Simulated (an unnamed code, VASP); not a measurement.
Zn3O: VASP beside the unnamed code

```
CELL_PARAMETERS angstrom
-1.77512 1.77512 3.96521
1.77512 -1.77512 3.96521
1.77512 1.77512 -3.96521
ATOMIC_POSITIONS crystal
Zn 0.50000 0.50000 0.00000
Zn 0.25000 0.75000 0.50000
Zn 0.75000 0.25000 0.50000
O 0.00000 0.00000 0.00000
```

Alike in both runs: task single point; functional PBE; k mesh 8 × 8 × 8; occupations gaussian, width 0.1 eV; collinear spin.

|  | VASP | unnamed code |
| --- | --- | --- |
| version | VASP 6.6.1 | unnamed code |
| potentials or method | VASP PAW PBE potentials, release 64 (Zn, O) | scalar-relativistic, plane waves, PAW |
| plane-wave cutoff (eV) | 600 | 420 |
| valence electrons in the cell | 42 | 42 |

```tsv
	VASP	unnamed code	unnamed code less VASP
gap on the k mesh at the Fermi level (eV)	none	none	-
pressure (GPa)	4.6	4.3	-0.27
traceless stress, the component that is largest in VASP (GPa)	3.88	3.94	+0.063
net moment per atom (μB)	0.00	0.00	0.000
```

A gap of «none» marks a metal or a gap that the smearing closes. The unnamed code's warnings: seeded moment not kept.

Time and hardware:

- unnamed code: 23 s of wall time on 1 thread of an Intel Xeon Platinum 8259CL (Skylake/Cascade Lake), started by `dft run input.yaml --threads 1 --pin off --max-ram 2560MiB --backend cpu --events-out ev --progress --plain --runs-dir out`.

Each time is that of a single run on a shared host, so it is rough. A run may also have computed things that aren't shown. The unnamed code was a development build. These times show the scale of the cost.
